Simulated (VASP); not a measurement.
# TiTe2 (P-3m1) in VASP: notebook

Runs on TiTe2. Level: r2SCAN. Tasks: single point.

All numbers are computed with VASP 6.6.1; they aren't measurements. Logs are shortened: lines on timing, memory, paths and dates and some standing lists are left out, and cuts for length are marked.

## 1. The cell of the first run

The structure is trigonal, space group P-3m1 (No. 164). Conventional cell: a = 3.790 Å, b = 3.790 Å, c = 6.556 Å, α = 90.00°, β = 90.00°, γ = 120.00°. Ti (site symmetry -3m) has 6 Te at 2.77 Å within 3.6 Å. Within 3.6 Å of Te (site symmetry 3m) lie 3 Ti at 2.77 Å.

## 2. Single point, r2SCAN

POSCAR

```
TiTe2
1.0
    3.7903815437      0.0000000000      0.0000000000
   -1.8951907719      3.2825667069      0.0000000000
    0.0000000000      0.0000000000      6.5558879831
Ti Te
1 2
Direct
    0.0000000000      0.0000000000      0.0000000000
    0.6666666667      0.3333333333      0.2577957668
    0.3333333333      0.6666666667      0.7422042332
```

INCAR.step1

```
  PREC = Accurate
  ENCUT = 550
  ISMEAR = 1
  SIGMA = 0.5
  LREAL = False
  LASPH = True
  NELM = 120
  NBANDS = 19
  GGA = PE
  ALGO = Normal
  EDIFF = 1E-5
  LWAVE = True
  LCHARG = False
  GGA_COMPAT = False
```

INCAR.step2

```
  PREC = Accurate
  ENCUT = 550
  EDIFF = 1E-6
  ISMEAR = 1
  SIGMA = 0.5
  LREAL = False
  LASPH = True
  NELM = 120
  ALGO = Normal
  ISIF = 2
  LWAVE = False
  LCHARG = False
  METAGGA = R2SCAN
  LMIXTAU = True
  NBANDS = 19
  ISTART = 1
  GGA_COMPAT = False
```

KPOINTS

```
regular mesh
0
Gamma
  6 6 4
```

Potentials or basis: VASP PAW PBE potentials, release 64 (Ti_sv, Te).

Command:

```sh
> cat potpaw_PBE.64/Ti_sv/POTCAR potpaw_PBE.64/Te/POTCAR > POTCAR
> cp INCAR.step1 INCAR
> mpirun -np 1 vasp_std > vasp.out
> cp INCAR.step2 INCAR
> mpirun -np 1 vasp_std > vasp.out
```

OUTCAR:

```text
PREC = Accurate
   ENCUT = 550
   EDIFF = 1E-6
   ISMEAR = 1
   LREAL = False
   LASPH = True
   NELM = 120
   ISIF = 2
   METAGGA = R2SCAN
   ISTART = 1

 ion  position               nearest neighbor table
   1  0.000  0.000  0.000-   2 2.77   3 2.77   2 2.77   3 2.77   2 2.77   3 2.77
   2  0.667  0.333  0.258-   1 2.77   1 2.77   1 2.77
   3  0.333  0.667  0.742-   1 2.77   1 2.77   1 2.77

  LATTYP: Found a hexagonal cell.
 ALAT       =     3.7903815437
 C/A-ratio  =     1.7296116255

  Lattice vectors:

 A1 = (   3.7903815437,   0.0000000000,   0.0000000000)
 A2 = (  -1.8951907719,   3.2825667069,   0.0000000000)
 A3 = (   0.0000000000,   0.0000000000,   6.5558879831)

Analysis of symmetry for initial positions (statically):
=====================================================================
 Subroutine PRICEL returns:
 Original cell was already a primitive cell.

 Routine SETGRP: Setting up the symmetry group for a
 hexagonal supercell.

 Subroutine GETGRP returns: Found 12 space group operations
 (whereof 12 operations were pure point group operations)
 out of a pool of 24 trial point group operations.

The static configuration has the point symmetry D_3d.

Analysis of symmetry for dynamics (positions and initial velocities):
=====================================================================
 Subroutine PRICEL returns:
 Original cell was already a primitive cell.

 Routine SETGRP: Setting up the symmetry group for a
 hexagonal supercell.

 Subroutine GETGRP returns: Found 12 space group operations
 (whereof 12 operations were pure point group operations)
 out of a pool of 24 trial point group operations.

The dynamic configuration has the point symmetry D_3d.

 Subroutine INISYM returns: Found 12 space group operations
 (whereof 12 operations are pure point group operations),
 and found     1 'primitive' translations

----------------------------------------------------------------------------------------

                                     Primitive cell

  volume of cell :      81.5695

  direct lattice vectors                    reciprocal lattice vectors
     3.790381544  0.000000000  0.000000000     0.263825683  0.152319829  0.000000000
    -1.895190772  3.282566707  0.000000000     0.000000000  0.304639658  0.000000000
     0.000000000  0.000000000  6.555887983     0.000000000  0.000000000  0.152534638

  length of vectors
     3.790381544  3.790381544  6.555887983     0.304639658  0.304639658  0.152534638

  position of ions in fractional coordinates (direct lattice)
     0.000000000  0.000000000  0.000000000
     0.666666667  0.333333333  0.257795767
     0.333333333  0.666666667  0.742204233

  ion indices of the primitive-cell ions
   primitive index   ion index
                 1           1
                 2           2
                 3           3

----------------------------------------------------------------------------------------

 KPOINTS: regular mesh

Automatic generation of k-mesh.
 Grid dimensions read from file:
 generate k-points for:    6    6    4

 Generating k-lattice:

  Cartesian coordinates                     Fractional coordinates (reciprocal lattice)
     0.043970947  0.025386638  0.000000000     0.166666667  0.000000000  0.000000000
     0.000000000  0.050773276  0.000000000     0.000000000  0.166666667  0.000000000
     0.000000000  0.000000000  0.038133659     0.000000000  0.000000000  0.250000000

  Length of vectors
     0.050773276  0.050773276  0.038133659

  Shift w.r.t. Gamma in fractional coordinates (k-lattice)
     0.000000000  0.000000000  0.000000000

 Subroutine IBZKPT returns following result:
 ===========================================

 Found     24 irreducible k-points:

 Following reciprocal coordinates:
            Coordinates               Weight
  0.000000  0.000000  0.000000      1.000000
  0.166667  0.000000  0.000000      6.000000
  0.333333  0.000000  0.000000      6.000000
  0.500000  0.000000  0.000000      3.000000
  0.166667  0.166667  0.000000      6.000000
  0.333333  0.166667  0.000000     12.000000
[... 16 lines left out ...]
  0.333333  0.166667  0.500000     12.000000
  0.333333  0.333333  0.500000      2.000000
   k-points           NKPTS =     24   k-points in BZ     NKDIM =     24   number of bands    NBANDS=     19
   number of dos      NEDOS =    301   number of ions     NIONS =      3
   total plane-waves  NPLWV =  45000
   dimension x,y,z NGX =    30 NGY =   30 NGZ =   50
   dimension x,y,z NGXF=    60 NGYF=   60 NGZF=  100
   ions per type =               1   2
   NGX,Y,Z   is equivalent  to a cutoff of  13.16, 13.16, 12.68 a.u.
   NGXF,Y,Z  is equivalent  to a cutoff of  26.32, 26.32, 25.36 a.u.
 SYSTEM =  unknown system
   PREC   = accura    normal or accurate (medium, high low for compatibility)
   ISTART =      1    job   : 0-new  1-cont  2-samecut
   ICHARG =      0    charge: 1-file 2-atom 10-const
   ISPIN  =      1    spin polarized calculation?
   LNONCOLLINEAR =      F non collinear calculations
   LSORBIT =      F    spin-orbit coupling
   LASPH  =      T    aspherical Exc in radial PAW
   ENCUT  =  550.0 eV  40.42 Ry    6.36 a.u.   7.25  7.25 12.54*2*pi/ulx,y,z
   NELM   =    120;   NELMIN=  2; NELMDL=  0     # of ELM steps
   EDIFF  = 0.1E-05   stopping-criterion for ELM
   LREAL  =      F    real-space projection
   EDIFFG = 0.1E-04   stopping-criterion for IOM
   NSW    =      0    number of steps for IOM
   IBRION =     -1    ionic relax: 0-MD 1-quasi-New 2-CG
   NFREE  =      0    steps in history (QN), initial steepest desc. (CG)
   ISIF   =      2    stress and relaxation
   ISYM   =      2    0-nonsym 1-usesym 2-fastsym
   POTIM  = 0.5000    time-step for ionic-motion
   TEBEG  =    0.0;   TEEND  =   0.0 temperature during run
   PSTRESS=    0.0 pullay stress
   NELECT =      24.0000    total number of electrons
   NUPDOWN=      -1.0000    fix difference up-down
   EMIN   =  10.00;   EMAX   =-10.00  energy-range for DOS
   EFERMI =   0.00;   METHOD = LEGACY
   ISMEAR =     1;   SIGMA  =   0.50  broadening in eV -4-tet -1-fermi 0-gaus
   EFERMI_NEDOS =   21; number of points for ismear=-14 and -15
   IALGO  =     38    algorithm
   IMIX   =      4    mixing-type and parameters
     AMIX     =   0.40;   BMIX     =  1.00
     AMIX_MAG =   1.60;   BMIX_MAG =  1.00
  volume/ion in A,a.u.               =      27.19       183.49
  Fermi-wavevector in a.u.,A,eV,Ry     =   1.088853  2.057634 16.131078  1.185601
  Thomas-Fermi vector in A             =   2.225044
   LORBIT       =      0    0 simple, 1 ext, 2 COOP (PROOUT), +10 PAW based schemes
   METAGGA = R2SCAN    functional components
   LHFCALC =     F    Hartree Fock is set to
   AEXX    =    0.0000 exact exchange contribution
   IVDW    =     0    specifies the selected vdW correction
   LEPSILON=     F    determine dielectric tensor
   LRPA    =     F    only Hartree local field effects (RPA)
 non-spin polarized calculation
 Methfessel and Paxton  Order N= 1 SIGMA  =   0.50
  energy-cutoff  :      550.00
  volume of cell :       81.57
 maximum number of plane-waves:      2431
 NGX is ok and might be reduce to    30

 number of electron      23.9999997 magnetization

 Free energy of the ion-electron system (eV)
  ---------------------------------------------------
  ext. energy  EPLUGINS =         0.00000000
  ---------------------------------------------------
  free energy    TOTEN  =       -66.26588128 eV

  energy without entropy =      -66.29205157  energy(sigma->0) =      -66.27460471

 E-fermi :   6.6076     XC(G=0): -10.2477

 val. band max:        6.5877140463   @ k =   0.3333   0.0000   0.2500
 cond. band min:       6.6123580681   @ k =   0.1667   0.0000   0.0000
 fundamental gap:      0.0246440217
 Fermi energy:         6.6075578197

 k-point     1 :       0.0000    0.0000    0.0000
  band No.  band energies     occupation
      1     -53.4423      2.00000
      2     -28.6511      2.00000
      3     -28.6511      2.00000
      4     -28.6144      2.00000
      5      -6.3210      2.00000
      6      -4.7937      2.00000
[... 11 lines left out ...]
     18      12.1814     -0.00000
     19      13.2364     -0.00000

 k-point     2 :       0.1667    0.0000    0.0000
  band No.  band energies     occupation
      1     -53.4415      2.00000
      2     -28.6617      2.00000
      3     -28.6535      2.00000
      4     -28.6119      2.00000
      5      -6.0077      2.00000
      6      -4.6385      2.00000
[... 11 lines left out ...]
     18      13.0956     -0.00000
     19      14.0972     -0.00000

 k-point     3 :       0.3333    0.0000    0.0000
  band No.  band energies     occupation
      1     -53.4400      2.00000
      2     -28.6829      2.00000
      3     -28.6584      2.00000
      4     -28.6067      2.00000
      5      -5.1995      2.00000
      6      -4.3276      2.00000
[... 11 lines left out ...]
     18      12.4208     -0.00000
     19      12.9250     -0.00000

 k-point     4 :       0.5000    0.0000    0.0000
  band No.  band energies     occupation
      1     -53.4392      2.00000
      2     -28.6935      2.00000
      3     -28.6608      2.00000
      4     -28.6042      2.00000
      5      -4.4950      2.00000
      6      -4.3285      2.00000
[... 407 lines left out ...]
     18      13.5228     -0.00000
     19      13.6355     -0.00000

 k-point    23 :       0.3333    0.1667    0.5000
  band No.  band energies     occupation
      1     -53.4392      2.00000
      2     -28.6879      2.00000
      3     -28.6663      2.00000
      4     -28.6042      2.00000
      5      -4.4731      2.00000
      6      -4.3608      2.00000
[... 11 lines left out ...]
     18      12.1401     -0.00000
     19      12.5738     -0.00000

 k-point    24 :       0.3333    0.3333    0.5000
  band No.  band energies     occupation
      1     -53.4389      2.00000
      2     -28.6804      2.00000
      3     -28.6803      2.00000
      4     -28.6029      2.00000
      5      -4.2126      2.00000
      6      -4.2126      2.00000
[... 11 lines left out ...]
     18      12.6725     -0.00000
     19      12.6725     -0.00000

------------------------ aborting loop because EDIFF is reached ----------------------------------------

  FORCE on cell =-STRESS in cart. coord.  units (eV):
  Direction    XX          YY          ZZ          XY          YZ          ZX
  --------------------------------------------------------------------------------------
  -------------------------------------------------------------------------------------
  Total        0.4840989      0.4840989      0.5831755     -0.0000000      0.0000000      0.0000000
  in kB        9.5086023      9.5086023     11.4546496     -0.0000000      0.0000000      0.0000000
  external PRESSURE =      10.1572847 kB  Pullay stress =       0.0000000 kB

 VOLUME and BASIS-vectors are now :
 -----------------------------------------------------------------------------
  energy-cutoff  :      550.00
  volume of cell :       81.57
      direct lattice vectors                 reciprocal lattice vectors
     3.790381544  0.000000000  0.000000000     0.263825683  0.152319829  0.000000000
    -1.895190772  3.282566707  0.000000000     0.000000000  0.304639658  0.000000000
     0.000000000  0.000000000  6.555887983     0.000000000  0.000000000  0.152534638

 POSITION                                       TOTAL-FORCE (eV/Angst)
 -----------------------------------------------------------------------------------
      0.00000      0.00000      0.00000        -0.000000      0.000000      0.000000
      1.89519      1.09419      1.69008        -0.000000      0.000000     -0.027038
     -0.00000      2.18838      4.86581         0.000000     -0.000000      0.027038
 -----------------------------------------------------------------------------------
    total drift:                               -0.000000      0.000000      0.000000

  FREE ENERGIE OF THE ION-ELECTRON SYSTEM (eV)
  ---------------------------------------------------
  free  energy   TOTEN  =       -66.2658812771 eV

  energy  without entropy=      -66.2920515722  energy(sigma->0) =      -66.27460471
```

It took 3.5 min on 1 thread of Intel Xeon 8481C, shared host; peak memory 0.23 GiB.

Results:

```
Free energy            : -66.2659 eV
Pressure               : 1.0 GPa
Largest force          : 0.027 eV/Å
Band gap on the k mesh : zero (bands 12 and 13 overlap by 0.58 eV)
```

Forces in eV/Å, atoms in the order of the input:
```
Ti   0.000  0.000  0.000
Te   0.000  0.000 -0.027
Te   0.000  0.000  0.027
```

Stress tensor (GPa, compression positive):
```
0.95 0.00 0.00
0.00 0.95 0.00
0.00 0.00 1.15
```

Caveat: the PAW data sets were made with another functional, which shifts forces and pressure a little; spin-orbit coupling is left out, which moves the levels of the heavy elements.

(Part 1 of 2 ends here.)

The gap in the log of VASP goes by the Fermi energy; the results here count the filled bands.